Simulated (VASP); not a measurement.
# ScAlN2 (R-3m) in VASP: a series of runs

Runs on ScAlN2. Level: r2SCAN. Tasks: single point.

All numbers are computed with VASP 6.6.1; they aren't measurements. Logs are shortened: lines on timing, memory, paths and dates and some standing lists are left out, and cuts for length are marked.

## 1. The cell of the first run

Symmetry: R-3m, No. 166, trigonal system. The conventional cell has a = 3.006 Å, b = 3.006 Å, c = 14.597 Å, α = 90.00°, β = 90.00°, γ = 120.00°. Sc (site symmetry -3m) has 6 N at 2.18 Å within 2.9 Å. Within 2.7 Å of Al (site symmetry -3m) lie 6 N at 2.06 Å. Within 2.7 Å of N (site symmetry 3m) lie 3 Al at 2.06 Å and 3 Sc at 2.18 Å.

## 2. Single point, r2SCAN (volume changed by -3%)

Input file POSCAR:

```
ScAlN2
1.0
    1.5031264549      0.8678304634      4.8657330325
   -1.5031264549      0.8678304634      4.8657330325
    0.0000000000     -1.7356609267      4.8657330325
Sc Al N
1 1 2
Direct
    1.0000000000      0.0000000000      0.0000000000
    0.5000000000      0.5000000000      0.5000000000
    0.2433103314      0.2433103314      0.2433103314
    0.7566896686      0.7566896686      0.7566896686
```

Input file INCAR.step1:

```
SYSTEM = ScAlN2
PREC = Accurate ; ENCUT = 520
ISMEAR = 0 ; SIGMA = 0.01
LREAL = .False. ; LASPH = .True.
NELM = 80 ; NBANDS = 20
GGA = PE ; ALGO = Normal
EDIFF = 1E-4 ; LWAVE = .True.
LCHARG = .False.
```

Input file INCAR.step2:

```
SYSTEM = ScAlN2
PREC = Accurate ; ENCUT = 520
EDIFF = 1E-6 ; ISMEAR = 0
SIGMA = 0.01 ; LREAL = .False.
LASPH = .True. ; NELM = 80
ALGO = Normal ; ISIF = 2
LWAVE = .False. ; LCHARG = .False.
METAGGA = R2SCAN ; LMIXTAU = .True.
NBANDS = 20 ; ISTART = 1
```

Input file KPOINTS:

```
regular mesh
0
Gamma
  8 8 8
  0 0 0
```

Potentials or basis: VASP PAW PBE potentials, release 64 (Sc_sv, Al, N).

Run with:

```console
cat potpaw_PBE.64/Sc_sv/POTCAR potpaw_PBE.64/Al/POTCAR potpaw_PBE.64/N/POTCAR > POTCAR
cp INCAR.step1 INCAR
mpirun -np 1 vasp_std > vasp.out
cp INCAR.step2 INCAR
mpirun -np 1 vasp_std > vasp.out
```

OUTCAR:

```text
SYSTEM = ScAlN2
   PREC = Accurate
   ENCUT = 520
   EDIFF = 1E-6
   ISMEAR = 0
   LREAL = .False.
   LASPH = .True.
   NELM = 80
   ISIF = 2
   METAGGA = R2SCAN
   ISTART = 1

 ion  position               nearest neighbor table
   1  0.000  0.000  0.000-   4 2.18   3 2.18   4 2.18   4 2.18   3 2.18   3 2.18   2 2.99   2 2.99
                             2 2.99   2 2.99   2 2.99   2 2.99
   2  0.500  0.500  0.500-   3 2.06   4 2.06   3 2.06   3 2.06   4 2.06   4 2.06   1 2.99   1 2.99
                             1 2.99   1 2.99   1 2.99   1 2.99
   3  0.243  0.243  0.243-   2 2.06   2 2.06   2 2.06   1 2.18   1 2.18   1 2.18
   4  0.757  0.757  0.757-   2 2.06   2 2.06   2 2.06   1 2.18   1 2.18   1 2.18

  LATTYP: Found a trigonal (rhomboedric) cell.
 ALAT       =     5.1660310487
 COS(alpha) =     0.8306804879

  Lattice vectors:

 A1 = (   1.5031264549,   0.8678304634,   4.8657330325)
 A2 = (  -1.5031264549,   0.8678304634,   4.8657330325)
 A3 = (   0.0000000000,  -1.7356609267,   4.8657330325)

Analysis of symmetry for initial positions (statically):
=====================================================================
 Subroutine PRICEL returns:
 Original cell was already a primitive cell.

 Routine SETGRP: Setting up the symmetry group for a
 trigonal (rhombohedral) supercell.

 Subroutine GETGRP returns: Found 12 space group operations
 (whereof 12 operations were pure point group operations)
 out of a pool of 12 trial point group operations.

The static configuration has the point symmetry D_3d.

Analysis of symmetry for dynamics (positions and initial velocities):
=====================================================================
 Subroutine PRICEL returns:
 Original cell was already a primitive cell.

 Routine SETGRP: Setting up the symmetry group for a
 trigonal (rhombohedral) supercell.

 Subroutine GETGRP returns: Found 12 space group operations
 (whereof 12 operations were pure point group operations)
 out of a pool of 12 trial point group operations.

The dynamic configuration has the point symmetry D_3d.

 Subroutine INISYM returns: Found 12 space group operations
 (whereof 12 operations are pure point group operations),
 and found     1 'primitive' translations

----------------------------------------------------------------------------------------

                                     Primitive cell

  volume of cell :      38.0829

  direct lattice vectors                    reciprocal lattice vectors
     1.503126455  0.867830463  4.865733032     0.332640011  0.192049800  0.068506293
    -1.503126455  0.867830463  4.865733032    -0.332640011  0.192049800  0.068506293
     0.000000000 -1.735660927  4.865733032     0.000000000 -0.384099599  0.068506293

  length of vectors
     5.166031049  5.166031049  5.166031049     0.390161011  0.390161011  0.390161011

  position of ions in fractional coordinates (direct lattice)
     0.000000000  0.000000000  0.000000000
     0.500000000  0.500000000  0.500000000
     0.243310331  0.243310331  0.243310331
     0.756689669  0.756689669  0.756689669

  ion indices of the primitive-cell ions
   primitive index   ion index
                 1           1
                 2           2
                 3           3
                 4           4

----------------------------------------------------------------------------------------

 KPOINTS: regular mesh

Automatic generation of k-mesh.
 Grid dimensions read from file:
 generate k-points for:    8    8    8

 Generating k-lattice:

  Cartesian coordinates                     Fractional coordinates (reciprocal lattice)
     0.041580001  0.024006225  0.008563287     0.125000000  0.000000000  0.000000000
    -0.041580001  0.024006225  0.008563287     0.000000000  0.125000000  0.000000000
     0.000000000 -0.048012450  0.008563287     0.000000000  0.000000000  0.125000000

  Length of vectors
     0.048770126  0.048770126  0.048770126

  Shift w.r.t. Gamma in fractional coordinates (k-lattice)
     0.000000000  0.000000000  0.000000000

 Subroutine IBZKPT returns following result:
 ===========================================

 Found     65 irreducible k-points:

 Following reciprocal coordinates:
            Coordinates               Weight
  0.000000  0.000000  0.000000      1.000000
  0.125000  0.000000 -0.000000      6.000000
  0.250000  0.000000 -0.000000      6.000000
  0.375000  0.000000  0.000000      6.000000
  0.500000  0.000000 -0.000000      3.000000
  0.125000  0.125000 -0.000000      6.000000
[... 16 lines left out ...]
  0.250000  0.125000  0.125000      6.000000
  0.375000  0.125000  0.125000      6.000000
 [... further k-points ...]
   k-points           NKPTS =     65   k-points in BZ     NKDIM =     65   number of bands    NBANDS=     20
   number of dos      NEDOS =    301   number of ions     NIONS =      4
   total plane-waves  NPLWV =  64000
   dimension x,y,z NGX =    40 NGY =   40 NGZ =   40
   dimension x,y,z NGXF=    80 NGYF=   80 NGZF=   80
   ions per type =               1   1   2
   NGX,Y,Z   is equivalent  to a cutoff of  12.87, 12.87, 12.87 a.u.
   NGXF,Y,Z  is equivalent  to a cutoff of  25.74, 25.74, 25.74 a.u.
 SYSTEM =  ScAlN2
   PREC   = accura    normal or accurate (medium, high low for compatibility)
   ISTART =      1    job   : 0-new  1-cont  2-samecut
   ICHARG =      0    charge: 1-file 2-atom 10-const
   ISPIN  =      1    spin polarized calculation?
   LNONCOLLINEAR =      F non collinear calculations
   LSORBIT =      F    spin-orbit coupling
   LASPH  =      T    aspherical Exc in radial PAW
   ENCUT  =  520.0 eV  38.22 Ry    6.18 a.u.   9.61  9.61  9.61*2*pi/ulx,y,z
   NELM   =     80;   NELMIN=  2; NELMDL=  0     # of ELM steps
   EDIFF  = 0.1E-05   stopping-criterion for ELM
   LREAL  =      F    real-space projection
   EDIFFG = 0.1E-04   stopping-criterion for IOM
   NSW    =      0    number of steps for IOM
   IBRION =     -1    ionic relax: 0-MD 1-quasi-New 2-CG
   NFREE  =      0    steps in history (QN), initial steepest desc. (CG)
   ISIF   =      2    stress and relaxation
   ISYM   =      2    0-nonsym 1-usesym 2-fastsym
   POTIM  = 0.5000    time-step for ionic-motion
   TEBEG  =    0.0;   TEEND  =   0.0 temperature during run
   PSTRESS=    0.0 pullay stress
   NELECT =      24.0000    total number of electrons
   NUPDOWN=      -1.0000    fix difference up-down
   EMIN   =  10.00;   EMAX   =-10.00  energy-range for DOS
   EFERMI =   0.00;   METHOD = LEGACY
   ISMEAR =     0;   SIGMA  =   0.01  broadening in eV -4-tet -1-fermi 0-gaus
   EFERMI_NEDOS =   21; number of points for ismear=-14 and -15
   IALGO  =     38    algorithm
   IMIX   =      4    mixing-type and parameters
     AMIX     =   0.40;   BMIX     =  1.00
     AMIX_MAG =   1.60;   BMIX_MAG =  1.00
  volume/ion in A,a.u.               =       9.52        64.25
  Fermi-wavevector in a.u.,A,eV,Ry     =   1.403574  2.652370 26.803743  1.970020
  Thomas-Fermi vector in A             =   2.526222
   LORBIT       =      0    0 simple, 1 ext, 2 COOP (PROOUT), +10 PAW based schemes
   METAGGA = R2SCAN    functional components
   LHFCALC =     F    Hartree Fock is set to
   AEXX    =    0.0000 exact exchange contribution
   IVDW    =     0    specifies the selected vdW correction
   LEPSILON=     F    determine dielectric tensor
   LRPA    =     F    only Hartree local field effects (RPA)
 non-spin polarized calculation
 Gauss-broadening in eV      SIGMA  =   0.01
  energy-cutoff  :      520.00
  volume of cell :       38.08
 maximum number of plane-waves:      1047
 NGX is ok and might be reduce to    40
   NGX = 19   NGY = 19   NGZ = 19

 number of electron      24.0000000 magnetization

 Free energy of the ion-electron system (eV)
  ---------------------------------------------------
  ext. energy  EPLUGINS =         0.00000000
  ---------------------------------------------------
  free energy    TOTEN  =       -43.33904690 eV

  energy without entropy =      -43.33904690  energy(sigma->0) =      -43.33904690

 E-fermi :   8.0095     XC(G=0): -12.9492

 val. band max:        7.8687223405   @ k =   0.0000   0.0000   0.0000
 cond. band min:       8.9932913099   @ k =   0.5000   0.5000  -0.0000
 fundamental gap:      1.1245689694
 Fermi energy:         8.0095148371

 k-point     1 :       0.0000    0.0000    0.0000
  band No.  band energies     occupation
      1     -42.2909      2.00000
      2     -20.2097      2.00000
      3     -19.6537      2.00000
      4     -19.6537      2.00000
      5      -9.0958      2.00000
      6      -6.0263      2.00000
[... 12 lines left out ...]
     19      14.5238      0.00000
     20      20.3696      0.00000

 k-point     2 :       0.1250    0.0000   -0.0000
  band No.  band energies     occupation
      1     -42.2729      2.00000
      2     -20.1744      2.00000
      3     -19.7867      2.00000
      4     -19.6795      2.00000
      5      -8.8155      2.00000
      6      -6.0504      2.00000
[... 12 lines left out ...]
     19      15.9352      0.00000
     20      19.5101      0.00000

 k-point     3 :       0.2500    0.0000   -0.0000
  band No.  band energies     occupation
      1     -42.2292      2.00000
      2     -20.1088      2.00000
      3     -20.0735      2.00000
      4     -19.7412      2.00000
      5      -8.0956      2.00000
      6      -6.0653      2.00000
[... 12 lines left out ...]
     19      17.5280      0.00000
     20      19.2629      0.00000

 k-point     4 :       0.3750    0.0000    0.0000
  band No.  band energies     occupation
      1     -42.1851      2.00000
      2     -20.3886      2.00000
      3     -19.9968      2.00000
      4     -19.8020      2.00000
      5      -7.3208      2.00000
      6      -5.9595      2.00000
[... 429 lines left out ...]
 k-point    23 :       0.2500    0.1250    0.1250
  band No.  band energies     occupation
      1     -42.2729      2.00000
      2     -20.1791      2.00000
      3     -19.7866      2.00000
      4     -19.6795      2.00000
      5      -8.6971      2.00000
      6      -6.2342      2.00000
[... 12 lines left out ...]
     19      16.1271      0.00000
     20      19.8181      0.00000

 k-point    24 :       0.3750    0.1250    0.1250
  band No.  band energies     occupation
      1     -42.2291      2.00000
      2     -20.1093      2.00000
      3     -20.0769      2.00000
      4     -19.7412      2.00000
      5      -8.0213      2.00000
      6      -6.1349      2.00000
[... 12 lines left out ...]
     19      17.9952      0.00000
     20      19.4332      0.00000

 [... further k-points ...]
[... 5 lines left out ...]
  --------------------------------------------------------------------------------------
  -------------------------------------------------------------------------------------
  Total        2.0690437      2.0690437      2.1389689      0.0000000      0.0000000      0.0000000
  in kB       87.0462983     87.0462983     89.9881082      0.0000000      0.0000000      0.0000000
  external PRESSURE =      88.0269016 kB  Pullay stress =       0.0000000 kB

 VOLUME and BASIS-vectors are now :
 -----------------------------------------------------------------------------
  energy-cutoff  :      520.00
  volume of cell :       38.08
      direct lattice vectors                 reciprocal lattice vectors
     1.503126455  0.867830463  4.865733032     0.332640011  0.192049800  0.068506293
    -1.503126455  0.867830463  4.865733032    -0.332640011  0.192049800  0.068506293
     0.000000000 -1.735660927  4.865733032     0.000000000 -0.384099599  0.068506293

 POSITION                                       TOTAL-FORCE (eV/Angst)
 -----------------------------------------------------------------------------------
      0.00000      0.00000      0.00000        -0.000000     -0.000000      0.000000
      0.00000      0.00000      7.29860         0.000000      0.000000      0.000000
      0.00000      0.00000      3.55165        -0.000000     -0.000000     -0.194811
      0.00000      0.00000     11.04555        -0.000000      0.000000      0.194811
 -----------------------------------------------------------------------------------
    total drift:                                0.000000      0.000000      0.000000

  FREE ENERGIE OF THE ION-ELECTRON SYSTEM (eV)
  ---------------------------------------------------
  free  energy   TOTEN  =       -43.3390468999 eV

  energy  without entropy=      -43.3390468999  energy(sigma->0) =      -43.33904690
```

Run time: 6.4 min. Hardware: 1 thread of Intel Xeon 6975P-C, shared host; peak memory 0.29 GiB.

What came out:

```yaml
Free_energy: -43.3390 eV
Pressure: 8.8 GPa
Largest_force: 0.195 eV/Å
Band_gap_on_the_k_mesh: 1.12 eV, indirect (least direct gap 3.06 eV)
```

Forces in eV/Å, atoms in the order of the input:
```
Sc   0.000  0.000  0.000
Al   0.000  0.000  0.000
N    0.000  0.000 -0.195
N    0.000  0.000  0.195
```

Caveat: the cell differs from its parent crystal (volume changed by -3%); the PAW data sets were made with another functional, which shifts forces and pressure a little. A k mesh can miss the band edges.

## 3. Single point, r2SCAN

This run uses another cell than the first one, of 9.82 Å³/atom, 1.031 times its volume.

Input file POSCAR:

```
ScAlN2
1.0
    1.5184655394      0.8766864879      4.9153867990
   -1.5184655394      0.8766864879      4.9153867990
    0.0000000000     -1.7533729759      4.9153867990
Sc Al N
1 1 2
Direct
    1.0000000000      0.0000000000      0.0000000000
    0.5000000000      0.5000000000      0.5000000000
    0.2433103314      0.2433103314      0.2433103314
    0.7566896686      0.7566896686      0.7566896686
```

Input file INCAR.step1:

```
PREC     = Accurate       # precision mode
ENCUT    = 520            # plane-wave cutoff, eV
ISMEAR   = 0              # smearing method
SIGMA    = 0.01           # smearing width, eV
LREAL    = False          # projectors in reciprocal space
LASPH    = True           # aspherical terms in the spheres
NELM     = 100            # most SCF steps
NBANDS   = 20             # bands
GGA      = PE             # functional
ALGO     = Normal         # electronic algorithm
EDIFF    = 1E-4           # SCF threshold, eV
LWAVE    = True           # write WAVECAR
LCHARG   = False          # write CHGCAR
```

Input file INCAR.step2:

```
PREC     = Accurate       # precision mode
ENCUT    = 520            # plane-wave cutoff, eV
EDIFF    = 1E-6           # SCF threshold, eV
ISMEAR   = 0              # smearing method
SIGMA    = 0.01           # smearing width, eV
LREAL    = False          # projectors in reciprocal space
LASPH    = True           # aspherical terms in the spheres
NELM     = 100            # most SCF steps
ALGO     = Normal         # electronic algorithm
ISIF     = 2              # what is computed and relaxed
LWAVE    = False          # write WAVECAR
LCHARG   = True           # write CHGCAR
METAGGA  = R2SCAN         # meta-GGA
LMIXTAU  = True         
LELF     = True           # ELF
LVHAR    = True         
NBANDS   = 20             # bands
ISTART   = 1
```

Input file KPOINTS:

```
regular mesh
0
Gamma
  8 8 8
```

Potentials or basis: VASP PAW PBE potentials, release 64 (Sc_sv, Al, N).

Run with:

```console
cat potpaw_PBE.64/Sc_sv/POTCAR potpaw_PBE.64/Al/POTCAR potpaw_PBE.64/N/POTCAR > POTCAR
cp INCAR.step1 INCAR
mpirun -np 1 vasp_std > vasp.out
cp INCAR.step2 INCAR
mpirun -np 1 vasp_std > vasp.out
```

Run time: 5.8 min. Hardware: 1 thread of Intel Xeon 6975P-C, shared host; peak memory 0.29 GiB.

The run converged. Its results:

| Property | Result |
| --- | --- |
| Free energy | -43.3756 eV |
| Pressure | 0.9 GPa |
| Largest force | 0.123 eV/Å |
| Band gap on the k mesh | 1.18 eV, indirect (least direct gap 3.08 eV) |

Forces in eV/Å, atoms in the order of the input:
```
Sc   0.000  0.000  0.000
Al   0.000  0.000  0.000
N    0.000  0.000 -0.123
N    0.000  0.000  0.123
```

Stress tensor (GPa, compression positive):
```
0.85 0.00 0.00
0.00 0.85 0.00
0.00 0.00 1.07
```

Levels at points of the mesh, in eV from the valence-band top:
```csv
k point,band 8,band 9,band 10,band 11,band 12,band 13,band 14,band 15,band 16,band 17
"(0.00, 0.00, 0.00)",-2.40,-2.40,-0.34,-0.34,0.00,3.51,3.67,3.67,5.81,5.96
"(0.50, 0.00, 0.00)",-5.82,-4.07,-3.25,-1.84,-1.13,2.52,5.78,5.97,6.27,7.11
"(0.50, 0.50, 0.00)",-5.28,-2.34,-2.33,-2.32,-1.90,1.18,5.49,5.77,7.01,7.35
"(0.50, 0.50, 0.50)",-3.20,-1.98,-1.98,-0.97,-0.97,3.46,3.84,3.84,5.91,5.91
```

Caveat: the PAW data sets were made with another functional, which shifts forces and pressure a little.
